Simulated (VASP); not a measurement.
CsCl: single point with r2SCAN

The system is CsCl.

```
Cs Cl
1.0
     4.45284    0.00000    0.00000
     0.00000    4.45284    0.00000
     0.00000    0.00000    3.95808
Cs Cl
1 1
Direct
  0.00000 0.00000 0.00000
  0.50000 0.50000 0.50000
```

This cell differs from its parent crystal: strain +0.080 along x and y, -0.040 along z.

| Item | Value |
| --- | --- |
| Program | VASP 6.6.1 |
| Task | single point |
| Functional | r2SCAN |
| Potentials or basis | VASP PAW PBE potentials, release 64 (Cs_sv, Cl) |
| Cutoff | 520 eV |
| k mesh | 6 × 6 × 6 |
| Occupations | gaussian, width 0.05 eV |
| Spin | no spin polarisation |

* Pressure: -1.4 GPa
* Band gap on the k mesh: 5.13 eV, direct

Stress tensor (GPa, compression positive):
```
-2.46  0.00  0.00
 0.00 -2.46  0.00
 0.00  0.00  0.73
```

Levels at points of the mesh, in eV from the valence-band top:
```tsv
k point	band 6	band 7	band 8	band 9	band 10	band 11
(0.00, 0.00, 0.00)	-0.38	-0.38	0.00	5.13	5.50	5.83
(0.50, 0.00, 0.00)	-1.21	-0.60	-0.09	6.31	7.25	8.40
(0.50, 0.50, 0.00)	-0.66	-0.66	0.00	5.91	6.74	8.94
(0.00, 0.00, 0.50)	-1.26	-0.50	-0.50	6.81	7.88	8.69
(0.50, 0.00, 0.50)	-0.80	-0.65	-0.37	5.89	6.24	7.51
(0.50, 0.50, 0.50)	-1.18	-1.08	-1.08	7.88	7.88	8.99
```

Run time: 2.2 min on 1 thread of AMD EPYC 7R13 Processor (Zen 3), with other jobs on the host, peak memory 0.19 GiB.

Caveat: the cell differs from its parent crystal (strain +0.080 along x and y, -0.040 along z); the PAW data sets were made with another functional, which shifts forces and pressure a little; spin-orbit coupling is left out, which moves the levels of the heavy elements. A k mesh can miss the band edges.
